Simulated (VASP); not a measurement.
# Be3Zn7O10 (an interface model) in VASP: further runs

Runs on Be3Zn7O10 (an interface model). Level: PBEsol. Tasks: single point.

Program: VASP 6.6.1. These are calculated values, not measurements. Logs are shortened: lines on timing, memory, paths and dates and some standing lists are left out, and cuts for length are marked.

## 1. The cell of the first run

The cell holds layers of an interface, 20 atoms: a = 3.230 Å, b = 3.230 Å, c = 23.797 Å, α = 90.00°, β = 90.00°, γ = 120.00°.

## 2. Single point, PBEsol

Contents of INCAR:

```
SYSTEM = Be3Zn7O10
PREC     = Accurate       ! precision mode
ENCUT    = 520            ! plane-wave cutoff, eV
EDIFF    = 1E-6           ! SCF threshold, eV
ISMEAR   = -1             ! smearing method
SIGMA    = 0.05           ! smearing width, eV
LREAL    = .False.        ! projectors in reciprocal space
LASPH    = .True.         ! aspherical terms in the spheres
NELM     = 120            ! most SCF steps
ALGO     = Normal         ! electronic algorithm
ISIF     = 2              ! what is computed and relaxed
LWAVE    = .False.        ! write WAVECAR
LCHARG   = .False.        ! write CHGCAR
GGA      = PS             ! functional
NBANDS   = 91             ! bands
GGA_COMPAT= .False.
```

Contents of KPOINTS:

```
Automatic mesh
0
Gamma
  6 6 1
  0 0 0
```

Contents of POSCAR:

```
Be3Zn7O10
1.0
    3.2299240000      0.0000000000      0.0000000000
   -1.6149620000      2.7971960000      0.0000000000
    0.0000000000      0.0000000000     23.7965160000
Zn Be O
7 3 10
Direct
    0.6666670000      0.3333330000      0.1092450000
    0.6666670000      0.3333330000      0.3283750000
    0.6666670000      0.3333330000      0.5475040000
    0.6666670000      0.3333330000      0.7666340000
    0.3333330000      0.6666670000      0.2188100000
    0.3333330000      0.6666670000      0.4379390000
    0.3333330000      0.6666670000      0.6570690000
    0.6666670000      0.3333330000      0.9461600000
    0.3333330000      0.6666670000      0.8684780000
    0.3333330000      0.6666670000      0.0238420000
    0.3333330000      0.6666670000      0.0827120000
    0.3333330000      0.6666670000      0.3018420000
    0.3333330000      0.6666670000      0.5209710000
    0.3333330000      0.6666670000      0.7401010000
    0.3333330000      0.6666670000      0.9273480000
    0.6666670000      0.3333330000      0.1922770000
    0.6666670000      0.3333330000      0.4114070000
    0.6666670000      0.3333330000      0.6305360000
    0.6666670000      0.3333330000      0.8496660000
    0.6666670000      0.3333330000      0.0050300000
```

Potentials or basis: VASP PAW PBE potentials, release 64 (Zn, Be, O).

Started as:

```bash
cat potpaw_PBE.64/Zn/POTCAR potpaw_PBE.64/Be/POTCAR potpaw_PBE.64/O/POTCAR > POTCAR
mpirun -np 1 vasp_std > vasp.out
```

OUTCAR:

```text
SYSTEM = Be3Zn7O10
   PREC = Accurate
   ENCUT = 520
   EDIFF = 1E-6
   ISMEAR = -1
   LREAL = .False.
   LASPH = .True.
   NELM = 120
   ISIF = 2
   GGA = PS

 ion  position               nearest neighbor table
   1  0.667  0.333  0.109-  11 1.97  11 1.97  11 1.97  16 1.98  20 2.48
   2  0.667  0.333  0.328-  12 1.97  12 1.97  12 1.97  17 1.98
   3  0.667  0.333  0.548-  13 1.97  13 1.97  13 1.97  18 1.98
   4  0.667  0.333  0.767-  14 1.97  14 1.97  14 1.97  19 1.98
   5  0.333  0.667  0.219-  16 1.97  16 1.97  16 1.97  12 1.98
   6  0.333  0.667  0.438-  17 1.97  17 1.97  17 1.97  13 1.98
   7  0.333  0.667  0.657-  18 1.97  18 1.97  18 1.97  14 1.98
[... 10 lines left out ...]
  18  0.667  0.333  0.631-   7 1.97   7 1.97   7 1.97   3 1.98
  19  0.667  0.333  0.850-   9 1.92   9 1.92   9 1.92   4 1.98
  20  0.667  0.333  0.005-   8 1.40  10 1.92  10 1.92  10 1.92   1 2.48

  LATTYP: Found a hexagonal cell.
 ALAT       =     3.2299240000
 C/A-ratio  =     7.3675157682

  Lattice vectors:

 A1 = (   3.2299240000,   0.0000000000,   0.0000000000)
 A2 = (  -1.6149620000,   2.7971960000,   0.0000000000)
 A3 = (   0.0000000000,   0.0000000000,  23.7965160000)

Analysis of symmetry for initial positions (statically):
=====================================================================
 Subroutine PRICEL returns:
 Original cell was already a primitive cell.

 Routine SETGRP: Setting up the symmetry group for a
 hexagonal supercell.

 Subroutine GETGRP returns: Found  6 space group operations
 (whereof  6 operations were pure point group operations)
 out of a pool of 24 trial point group operations.

The static configuration has the point symmetry C_3v.

Analysis of symmetry for dynamics (positions and initial velocities):
=====================================================================
 Subroutine PRICEL returns:
 Original cell was already a primitive cell.

 Routine SETGRP: Setting up the symmetry group for a
 hexagonal supercell.

 Subroutine GETGRP returns: Found  6 space group operations
 (whereof  6 operations were pure point group operations)
 out of a pool of 24 trial point group operations.

The dynamic configuration has the point symmetry C_3v.

 Subroutine INISYM returns: Found  6 space group operations
 (whereof  6 operations are pure point group operations),
 and found     1 'primitive' translations

----------------------------------------------------------------------------------------

                                     Primitive cell

  volume of cell :     214.9951

  direct lattice vectors                    reciprocal lattice vectors
     3.229924000  0.000000000  0.000000000     0.309604808  0.178750434  0.000000000
    -1.614962000  2.797196000  0.000000000     0.000000000  0.357500869  0.000000000
     0.000000000  0.000000000 23.796516000     0.000000000  0.000000000  0.042022958

  length of vectors
     3.229924000  3.229923795 23.796516000     0.357500846  0.357500869  0.042022958

  position of ions in fractional coordinates (direct lattice)
     0.666667000  0.333333000  0.109245000
     0.666667000  0.333333000  0.328375000
     0.666667000  0.333333000  0.547504000
     0.666667000  0.333333000  0.766634000
     0.333333000  0.666667000  0.218810000
     0.333333000  0.666667000  0.437939000
[... 12 lines left out ...]
     0.666667000  0.333333000  0.849666000
     0.666667000  0.333333000  0.005030000

  ion indices of the primitive-cell ions
   primitive index   ion index
                 1           1
                 2           2
                 3           3
                 4           4
                 5           5
                 6           6
[... 12 lines left out ...]
                19          19
                20          20

----------------------------------------------------------------------------------------

 KPOINTS: Automatic mesh

Automatic generation of k-mesh.
 Grid dimensions read from file:
 generate k-points for:    6    6    1

 Generating k-lattice:

  Cartesian coordinates                     Fractional coordinates (reciprocal lattice)
     0.051600801  0.029791739  0.000000000     0.166666667  0.000000000  0.000000000
     0.000000000  0.059583478  0.000000000     0.000000000  0.166666667  0.000000000
     0.000000000  0.000000000  0.042022958     0.000000000  0.000000000  1.000000000

  Length of vectors
     0.059583474  0.059583478  0.042022958

  Shift w.r.t. Gamma in fractional coordinates (k-lattice)
     0.000000000  0.000000000  0.000000000

 Subroutine IBZKPT returns following result:
 ===========================================

 Found      7 irreducible k-points:

 Following reciprocal coordinates:
            Coordinates               Weight
  0.000000  0.000000  0.000000      1.000000
  0.166667  0.000000  0.000000      6.000000
  0.333333  0.000000  0.000000      6.000000
  0.500000  0.000000  0.000000      3.000000
  0.166667  0.166667  0.000000      6.000000
  0.333333  0.166667  0.000000     12.000000
  0.333333  0.333333  0.000000      2.000000
   k-points           NKPTS =      7   k-points in BZ     NKDIM =      7   number of bands    NBANDS=     91
   number of dos      NEDOS =    301   number of ions     NIONS =     20
   total plane-waves  NPLWV = 103680
   dimension x,y,z NGX =    24 NGY =   24 NGZ =  180
   dimension x,y,z NGXF=    48 NGYF=   48 NGZF=  360
   ions per type =               7   3  10
   NGX,Y,Z   is equivalent  to a cutoff of  12.35, 12.35, 12.58 a.u.
   NGXF,Y,Z  is equivalent  to a cutoff of  24.71, 24.71, 25.15 a.u.
 SYSTEM =  Be3Zn7O10
   PREC   = accura    normal or accurate (medium, high low for compatibility)
   ISTART =      0    job   : 0-new  1-cont  2-samecut
   ICHARG =      2    charge: 1-file 2-atom 10-const
   ISPIN  =      1    spin polarized calculation?
   LNONCOLLINEAR =      F non collinear calculations
   LSORBIT =      F    spin-orbit coupling
   LASPH  =      T    aspherical Exc in radial PAW
   ENCUT  =  520.0 eV  38.22 Ry    6.18 a.u.   6.01  6.01 44.25*2*pi/ulx,y,z
   NELM   =    120;   NELMIN=  2; NELMDL= -5     # of ELM steps
   EDIFF  = 0.1E-05   stopping-criterion for ELM
   LREAL  =      F    real-space projection
   EDIFFG = 0.1E-04   stopping-criterion for IOM
   NSW    =      0    number of steps for IOM
   IBRION =     -1    ionic relax: 0-MD 1-quasi-New 2-CG
   NFREE  =      0    steps in history (QN), initial steepest desc. (CG)
   ISIF   =      2    stress and relaxation
   ISYM   =      2    0-nonsym 1-usesym 2-fastsym
   POTIM  = 0.5000    time-step for ionic-motion
   TEBEG  =    0.0;   TEEND  =   0.0 temperature during run
   PSTRESS=    0.0 pullay stress
   NELECT =     150.0000    total number of electrons
   NUPDOWN=      -1.0000    fix difference up-down
   EMIN   =  10.00;   EMAX   =-10.00  energy-range for DOS
   EFERMI =   0.00;   METHOD = LEGACY
   ISMEAR =    -1;   SIGMA  =   0.05  broadening in eV -4-tet -1-fermi 0-gaus
   EFERMI_NEDOS =   21; number of points for ismear=-14 and -15
   IALGO  =     38    algorithm
   IMIX   =      4    mixing-type and parameters
     AMIX     =   0.40;   BMIX     =  1.00
     AMIX_MAG =   1.60;   BMIX_MAG =  1.00
  volume/ion in A,a.u.               =      10.75        72.54
  Fermi-wavevector in a.u.,A,eV,Ry     =   1.451986  2.743855 28.684659  2.108263
  Thomas-Fermi vector in A             =   2.569420
   LORBIT       =      0    0 simple, 1 ext, 2 COOP (PROOUT), +10 PAW based schemes
   GGA     = PS    functional components
   LHFCALC =     F    Hartree Fock is set to
   AEXX    =    0.0000 exact exchange contribution
   IVDW    =     0    specifies the selected vdW correction
   LEPSILON=     F    determine dielectric tensor
   LRPA    =     F    only Hartree local field effects (RPA)
 non-spin polarized calculation
  energy-cutoff  :      520.00
  volume of cell :      215.00
 maximum number of plane-waves:      5862
   NGX = 13   NGY = 13   NGZ = 89

 number of electron     150.0000139 magnetization

 Free energy of the ion-electron system (eV)
  ---------------------------------------------------
  ext. energy  EPLUGINS =         0.00000000
  ---------------------------------------------------
  free energy    TOTEN  =      -108.26893749 eV

  energy without entropy =     -108.26872414  energy(sigma->0) =     -108.26883082

 E-fermi :   2.2219     XC(G=0): -11.0745

 val. band max:        1.9272634218   @ k =   0.0000   0.0000   0.0000
 cond. band min:       2.4792086952   @ k =   0.0000   0.0000   0.0000
 fundamental gap:      0.5519452734
 Fermi energy:         2.2219120682

 k-point     1 :       0.0000    0.0000    0.0000
  band No.  band energies     occupation
      1     -17.7767      2.00000
      2     -16.8591      2.00000
      3     -16.6455      2.00000
      4     -16.5233      2.00000
      5     -16.2848      2.00000
      6     -16.0568      2.00000
[... 79 lines left out ...]
     86       9.6586      0.00000
     87      10.2519      0.00000

 k-point     2 :       0.1667    0.0000    0.0000
  band No.  band energies     occupation
      1     -17.6292      2.00000
      2     -16.7225      2.00000
      3     -16.5149      2.00000
      4     -16.4057      2.00000
      5     -16.1701      2.00000
      6     -15.9449      2.00000
[... 439 lines left out ...]
     86       9.7320      0.00000
     87       9.8678      0.00000

 k-point     7 :       0.3333    0.3333    0.0000
  band No.  band energies     occupation
      1     -17.0366      2.00000
      2     -16.2202      2.00000
      3     -15.9795      2.00000
      4     -15.9470      2.00000
      5     -15.7518      2.00000
      6     -15.5315      2.00000
[... 79 lines left out ...]
     86       9.6399      0.00000
     87       9.7108      0.00000
 [bands above 87 left out]

------------------------ aborting loop because EDIFF is reached ----------------------------------------

  FORCE on cell =-STRESS in cart. coord.  units (eV):
  Direction    XX          YY          ZZ          XY          YZ          ZX
  --------------------------------------------------------------------------------------
  -------------------------------------------------------------------------------------
  Total       -9.4523310     -9.4523294     17.7955821      0.0000000      0.0000000      0.0000000
  in kB      -70.4402558    -70.4402439    132.6154741      0.0000000      0.0000000      0.0000000
  external PRESSURE =      -2.7550085 kB  Pullay stress =       0.0000000 kB

 VOLUME and BASIS-vectors are now :
 -----------------------------------------------------------------------------
  energy-cutoff  :      520.00
  volume of cell :      215.00
      direct lattice vectors                 reciprocal lattice vectors
     3.229924000  0.000000000  0.000000000     0.309604808  0.178750434  0.000000000
    -1.614962000  2.797196000  0.000000000     0.000000000  0.357500869  0.000000000
     0.000000000  0.000000000 23.796516000     0.000000000  0.000000000  0.042022958

 POSITION                                       TOTAL-FORCE (eV/Angst)
 -----------------------------------------------------------------------------------
      1.61496      0.93240      2.59965         0.000000     -0.000000      0.194512
      1.61496      0.93240      7.81418        -0.000000      0.000000      0.191657
      1.61496      0.93240     13.02869        -0.000000      0.000000      0.183295
      1.61496      0.93240     18.24322         0.000000      0.000000      0.207156
     -0.00000      1.86480      5.20692        -0.000000      0.000000      0.216815
     -0.00000      1.86480     10.42142        -0.000000      0.000000      0.185064
[... 12 lines left out ...]
      1.61496      0.93240     20.21909        -0.000000      0.000000     -0.104051
      1.61496      0.93240      0.11970         0.000000     -0.000000      4.224928
 -----------------------------------------------------------------------------------
    total drift:                               -0.000531      0.000312     -0.002742

  FREE ENERGIE OF THE ION-ELECTRON SYSTEM (eV)
  ---------------------------------------------------
  free  energy   TOTEN  =      -108.2689374940 eV

  energy  without entropy=     -108.2687241430  energy(sigma->0) =     -108.26883082
```

Wall time 3.2 min (1 thread of Intel Xeon (Emerald Rapids), shared host); peak memory 0.36 GiB.

What came out:

- Free energy: -108.2689 eV
- Pressure: -0.3 GPa
- Largest force: 4.809 eV/Å
- Band gap on the k mesh: 0.55 eV

Forces on the atoms (eV/Å):
```
Zn   0.000  0.000  0.195
Zn   0.000  0.000  0.192
Zn   0.000  0.000  0.183
Zn   0.000  0.000  0.207
Zn   0.000  0.000  0.217
Zn   0.000  0.000  0.185
Zn   0.000  0.000  0.187
Be   0.000  0.000 -4.545
Be   0.000  0.000 -3.883
Be   0.000  0.000 -4.809
O    0.000  0.000  4.471
O    0.000  0.000 -0.194
O    0.000  0.000 -0.183
O    0.000  0.000 -0.218
O    0.000  0.000  4.471
O    0.000  0.000 -0.228
O    0.000  0.000 -0.186
O    0.000  0.000 -0.183
O    0.000  0.000 -0.104
O    0.000  0.000  4.225
```

Levels at points of the mesh, in eV from the valence-band top:
```
           k point  band 72  band 73  band 74  band 75  band 76  band 77  band 78  band 79
(0.00, 0.00, 0.00)    -0.34    -0.34     0.00     0.00     0.55     1.40     2.12     2.95
(0.50, 0.00, 0.00)    -1.34    -1.21    -0.86    -0.81     4.66     4.95     5.31     5.54
```

Caveat: semilocal functionals underestimate gaps, and a narrow one can read as zero; the PAW data sets were made with another functional, which shifts forces and pressure a little.

(Continued in part 2 of 2.)
